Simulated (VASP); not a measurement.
# Ti in VASP: single point with PBE

Aim: the single point of Ti with PBE.

All numbers are computed with VASP 6.6.1; they aren't measurements. Logs are shortened: lines on timing, memory, paths and dates and some standing lists are left out, and cuts for length are marked.

### 1 The cell of the first run

The typed cell holds 2 atoms: a = 2.881 Å, b = 2.881 Å, c = 4.625 Å, α = 90.00°, β = 90.00°, γ = 120.00°.

### 2 Single point, PBE

Contents of INCAR:

```
  ALGO = Normal
  EDIFF = 1E-6
  ENCUT = 500
  GGA = PE
  GGA_COMPAT = F
  ISIF = 2
  ISMEAR = -1
  LASPH = T
  LCHARG = F
  LREAL = F
  LWAVE = F
  NBANDS = 19
  NELM = 120
  PREC = Accurate
  SIGMA = 0.1
```

Contents of KPOINTS:

```
k-points
0
Gamma
  7 7 4
```

Contents of POSCAR:

```
Ti
1.0
    2.8805060000      0.0000000000      0.0000000000
   -1.4402530000      2.4945960000      0.0000000000
    0.0000000000      0.0000000000      4.6251240000
Ti
2
Direct
    0.3333000000      0.6667000000      0.2500000000
    0.6666000000      0.3333000000      0.7500000000
```

Potentials or basis: VASP PAW PBE potentials, release 64 (Ti_sv).

Started as:

```console
cat potpaw_PBE.64/Ti_sv/POTCAR > POTCAR
mpirun -np 1 vasp_std > vasp.out
```

OUTCAR:

```text
EDIFF = 1E-6
   ENCUT = 500
   GGA = PE
   ISIF = 2
   ISMEAR = -1
   LASPH = T
   LREAL = F
   NELM = 120
   PREC = Accurate

 ion  position               nearest neighbor table
   1  0.333  0.667  0.250-   2 2.85   2 2.85   2 2.85   2 2.85   2 2.85   2 2.85
   2  0.667  0.333  0.750-   1 2.85   1 2.85   1 2.85   1 2.85   1 2.85   1 2.85

  LATTYP: Found a hexagonal cell.
 ALAT       =     2.8805060000
 C/A-ratio  =     1.6056637271

  Lattice vectors:

 A1 = (   2.8805060000,   0.0000000000,   0.0000000000)
 A2 = (  -1.4402530000,   2.4945960000,   0.0000000000)
 A3 = (   0.0000000000,   0.0000000000,   4.6251240000)

Analysis of symmetry for initial positions (statically):
=====================================================================
 Subroutine PRICEL returns:
 Original cell was already a primitive cell.

 Routine SETGRP: Setting up the symmetry group for a
 hexagonal supercell.

 Subroutine GETGRP returns: Found  8 space group operations
 (whereof  2 operations were pure point group operations)
 out of a pool of 24 trial point group operations.

The static configuration has the point symmetry C_2 .
 The point group associated with its full space group is D_2h.

Analysis of symmetry for dynamics (positions and initial velocities):
=====================================================================
 Subroutine PRICEL returns:
 Original cell was already a primitive cell.

 Routine SETGRP: Setting up the symmetry group for a
 hexagonal supercell.

 Subroutine GETGRP returns: Found  8 space group operations
 (whereof  2 operations were pure point group operations)
 out of a pool of 24 trial point group operations.

The dynamic configuration has the point symmetry C_2 .
 The point group associated with its full space group is D_2h.

 Subroutine INISYM returns: Found  8 space group operations
 (whereof  2 operations are pure point group operations),
 and found     1 'primitive' translations

----------------------------------------------------------------------------------------

                                     Primitive cell

  volume of cell :      33.2347

  direct lattice vectors                    reciprocal lattice vectors
     2.880506000  0.000000000  0.000000000     0.347161228  0.200433257  0.000000000
    -1.440253000  2.494596000  0.000000000     0.000000000  0.400866513  0.000000000
     0.000000000  0.000000000  4.625124000     0.000000000  0.000000000  0.216210419

  length of vectors
     2.880506000  2.880510008  4.625124000     0.400867071  0.400866513  0.216210419

  position of ions in fractional coordinates (direct lattice)
     0.333300000  0.666700000  0.250000000
     0.666600000  0.333300000  0.750000000

  ion indices of the primitive-cell ions
   primitive index   ion index
                 1           1
                 2           2

----------------------------------------------------------------------------------------

 KPOINTS: k-points

Automatic generation of k-mesh.
 Grid dimensions read from file:
 generate k-points for:    7    7    4

 Generating k-lattice:

  Cartesian coordinates                     Fractional coordinates (reciprocal lattice)
     0.049594461  0.028633322  0.000000000     0.142857143  0.000000000  0.000000000
     0.000000000  0.057266645  0.000000000     0.000000000  0.142857143  0.000000000
     0.000000000  0.000000000  0.054052605     0.000000000  0.000000000  0.250000000

  Length of vectors
     0.057266724  0.057266645  0.054052605

  Shift w.r.t. Gamma in fractional coordinates (k-lattice)
     0.000000000  0.000000000  0.000000000

 Subroutine IBZKPT returns following result:
 ===========================================

 Found     48 irreducible k-points:

 Following reciprocal coordinates:
            Coordinates               Weight
  0.000000  0.000000  0.000000      1.000000
  0.142857  0.000000  0.000000      4.000000
  0.000000  0.142857  0.000000      2.000000
  0.285714 -0.000000  0.000000      4.000000
  0.000000  0.285714  0.000000      2.000000
  0.428571 -0.000000  0.000000      4.000000
[... 16 lines left out ...]
  0.000000  0.428571  0.250000      4.000000
  0.142857  0.142857  0.250000      8.000000
 [... further k-points ...]
   k-points           NKPTS =     48   k-points in BZ     NKDIM =     48   number of bands    NBANDS=     19
   number of dos      NEDOS =    301   number of ions     NIONS =      2
   total plane-waves  NPLWV =  20736
   dimension x,y,z NGX =    24 NGY =   24 NGZ =   36
   dimension x,y,z NGXF=    48 NGYF=   48 NGZF=   72
   ions per type =               2
   NGX,Y,Z   is equivalent  to a cutoff of  13.85, 13.85, 12.94 a.u.
   NGXF,Y,Z  is equivalent  to a cutoff of  27.70, 27.70, 25.88 a.u.
 SYSTEM =  unknown system
   PREC   = accura    normal or accurate (medium, high low for compatibility)
   ISTART =      0    job   : 0-new  1-cont  2-samecut
   ICHARG =      2    charge: 1-file 2-atom 10-const
   ISPIN  =      1    spin polarized calculation?
   LNONCOLLINEAR =      F non collinear calculations
   LSORBIT =      F    spin-orbit coupling
   LASPH  =      T    aspherical Exc in radial PAW
   ENCUT  =  500.0 eV  36.75 Ry    6.06 a.u.   5.25  5.25  8.43*2*pi/ulx,y,z
   NELM   =    120;   NELMIN=  2; NELMDL= -5     # of ELM steps
   EDIFF  = 0.1E-05   stopping-criterion for ELM
   LREAL  =      F    real-space projection
   EDIFFG = 0.1E-04   stopping-criterion for IOM
   NSW    =      0    number of steps for IOM
   IBRION =     -1    ionic relax: 0-MD 1-quasi-New 2-CG
   NFREE  =      0    steps in history (QN), initial steepest desc. (CG)
   ISIF   =      2    stress and relaxation
   ISYM   =      2    0-nonsym 1-usesym 2-fastsym
   POTIM  = 0.5000    time-step for ionic-motion
   TEBEG  =    0.0;   TEEND  =   0.0 temperature during run
   PSTRESS=    0.0 pullay stress
   NELECT =      24.0000    total number of electrons
   NUPDOWN=      -1.0000    fix difference up-down
   EMIN   =  10.00;   EMAX   =-10.00  energy-range for DOS
   EFERMI =   0.00;   METHOD = LEGACY
   ISMEAR =    -1;   SIGMA  =   0.10  broadening in eV -4-tet -1-fermi 0-gaus
   EFERMI_NEDOS =   21; number of points for ismear=-14 and -15
   IALGO  =     38    algorithm
   IMIX   =      4    mixing-type and parameters
     AMIX     =   0.40;   BMIX     =  1.00
     AMIX_MAG =   1.60;   BMIX_MAG =  1.00
  volume/ion in A,a.u.               =      16.62       112.14
  Fermi-wavevector in a.u.,A,eV,Ry     =   1.468750  2.775534 29.350836  2.157226
  Thomas-Fermi vector in A             =   2.584210
   LORBIT       =      0    0 simple, 1 ext, 2 COOP (PROOUT), +10 PAW based schemes
   GGA     = PE    functional components
   LHFCALC =     F    Hartree Fock is set to
   AEXX    =    0.0000 exact exchange contribution
   IVDW    =     0    specifies the selected vdW correction
   LEPSILON=     F    determine dielectric tensor
   LRPA    =     F    only Hartree local field effects (RPA)
 non-spin polarized calculation
  energy-cutoff  :      500.00
  volume of cell :       33.23
 maximum number of plane-waves:       860
 NGX is ok and might be reduce to    24

 number of electron      24.0000004 magnetization

 Free energy of the ion-electron system (eV)
  ---------------------------------------------------
  ext. energy  EPLUGINS =         0.00000000
  ---------------------------------------------------
  free energy    TOTEN  =       -15.68511762 eV

  energy without entropy =      -15.61487993  energy(sigma->0) =      -15.64999878

 E-fermi :   8.8093     XC(G=0): -11.7073

 val. band max:        8.7070525849   @ k =   0.0000   0.1429   0.0000
 cond. band min:       8.8453439927   @ k =   0.0000   0.0000   0.5000
 fundamental gap:      0.1382914078
 Fermi energy:         8.8093013418

 k-point     1 :       0.0000    0.0000    0.0000
  band No.  band energies     occupation
      1     -47.9678      2.00000
      2     -47.8125      2.00000
      3     -24.5863      2.00000
      4     -23.8667      2.00000
      5     -23.8666      2.00000
      6     -23.7915      2.00000
[... 11 lines left out ...]
     18      10.5933      0.00000
     19      12.1495      0.00000

 k-point     2 :       0.1429    0.0000    0.0000
  band No.  band energies     occupation
      1     -47.9442      2.00000
      2     -47.8024      2.00000
      3     -24.5360      2.00000
      4     -23.9728      2.00000
      5     -23.9004      2.00000
      6     -23.8684      2.00000
[... 11 lines left out ...]
     18      10.5093      0.00000
     19      12.2946      0.00000

 k-point     3 :       0.0000    0.1429    0.0000
  band No.  band energies     occupation
      1     -47.9442      2.00000
      2     -47.8024      2.00000
      3     -24.5360      2.00000
      4     -23.9729      2.00000
      5     -23.9004      2.00000
      6     -23.8683      2.00000
[... 11 lines left out ...]
     18      10.5092      0.00000
     19      12.2943      0.00000

 k-point     4 :       0.2857   -0.0000    0.0000
  band No.  band energies     occupation
      1     -47.8877      2.00000
      2     -47.7828      2.00000
      3     -24.4065      2.00000
      4     -24.2142      2.00000
      5     -24.0999      2.00000
      6     -23.9717      2.00000
[... 11 lines left out ...]
     18      11.4615      0.00000
     19      12.4780      0.00000

 k-point     5 :       0.0000    0.2857    0.0000
  band No.  band energies     occupation
      1     -47.8876      2.00000
      2     -47.7829      2.00000
      3     -24.4064      2.00000
      4     -24.2142      2.00000
      5     -24.0999      2.00000
      6     -23.9716      2.00000
[... 11 lines left out ...]
     18      11.4614      0.00000
     19      12.4778      0.00000
[... 334 lines left out ...]
      2     -47.7983      2.00000
      3     -24.4026      2.00000
      4     -24.1981      2.00000
      5     -24.1096      2.00000
      6     -23.9485      2.00000
[... 11 lines left out ...]
     18      11.4138      0.00000
     19      12.2930      0.00000

 k-point    22 :       0.4286   -0.0000    0.2500
  band No.  band energies     occupation
      1     -47.8258      2.00000
      2     -47.7832      2.00000
      3     -24.4769      2.00000
      4     -24.3641      2.00000
      5     -24.1273      2.00000
      6     -23.9996      2.00000
[... 11 lines left out ...]
     18      12.4259      0.00000
     19      12.5188      0.00000

 k-point    23 :       0.0000    0.4286    0.2500
  band No.  band energies     occupation
      1     -47.8258      2.00000
      2     -47.7833      2.00000
      3     -24.4769      2.00000
      4     -24.3642      2.00000
      5     -24.1272      2.00000
      6     -23.9996      2.00000
[... 11 lines left out ...]
     18      12.4261      0.00000
     19      12.5188      0.00000

 k-point    24 :       0.1429    0.1429    0.2500
  band No.  band energies     occupation
      1     -47.8871      2.00000
      2     -47.8048      2.00000
      3     -24.4019      2.00000
      4     -24.1310      2.00000
      5     -24.0542      2.00000
      6     -23.9535      2.00000
[... 11 lines left out ...]
     18      11.3725      0.00000
     19      12.2424      0.00000

 [... further k-points ...]

------------------------ aborting loop because EDIFF is reached ----------------------------------------

  FORCE on cell =-STRESS in cart. coord.  units (eV):
  Direction    XX          YY          ZZ          XY          YZ          ZX
  --------------------------------------------------------------------------------------
  -------------------------------------------------------------------------------------
  Total        1.1836140      1.1846606      0.9310385      0.0000000      0.0000000      0.0000000
  in kB       57.0595439     57.1099984     44.8834076      0.0000000      0.0000000      0.0000000
  external PRESSURE =      53.0176499 kB  Pullay stress =       0.0000000 kB

 VOLUME and BASIS-vectors are now :
 -----------------------------------------------------------------------------
  energy-cutoff  :      500.00
  volume of cell :       33.23
      direct lattice vectors                 reciprocal lattice vectors
     2.880506000  0.000000000  0.000000000     0.347161228  0.200433257  0.000000000
    -1.440253000  2.494596000  0.000000000     0.000000000  0.400866513  0.000000000
     0.000000000  0.000000000  4.625124000     0.000000000  0.000000000  0.216210419

 POSITION                                       TOTAL-FORCE (eV/Angst)
 -----------------------------------------------------------------------------------
     -0.00014      1.66315      1.15628         0.000000     -0.000165     -0.000000
      1.44011      0.83145      3.46884        -0.000000      0.000165      0.000000
 -----------------------------------------------------------------------------------
    total drift:                               -0.000001     -0.000000     -0.000000

  FREE ENERGIE OF THE ION-ELECTRON SYSTEM (eV)
  ---------------------------------------------------
  free  energy   TOTEN  =       -15.6851176240 eV

  energy  without entropy=      -15.6148799319  energy(sigma->0) =      -15.64999878
```

Run time: 21 s. Hardware: 1 thread of Intel Xeon 8481C, shared host; peak memory 0.16 GiB.

What came out:

- Free energy: -15.6851 eV
- Pressure: 5.3 GPa
- Band gap on the k mesh: zero (bands 12 and 13 overlap by 1.02 eV)

Stress tensor (GPa, compression positive):
```
5.71 0.00 0.00
0.00 5.71 0.00
0.00 0.00 4.49
```

Levels at points of the mesh, in eV from the Fermi level:
| k point | band 8 | band 9 | band 10 | band 11 | band 12 | band 13 | band 14 | band 15 | band 16 | band 17 |
| --- | --- | --- | --- | --- | --- | --- | --- | --- | --- | --- |
| (0.00, 0.00, 0.00) | -32.57 | -6.31 | -2.80 | 0.77 | 0.81 | 0.81 | 0.84 | 1.32 | 1.32 | 1.78 |
| (0.00, 0.00, 0.50) | -32.62 | -4.42 | -4.42 | 0.04 | 0.04 | 0.74 | 0.74 | 0.74 | 0.74 | 2.96 |

Caveat: the cell stands under pressure.

The gap in the log of VASP goes by the Fermi energy; the results here count the filled bands.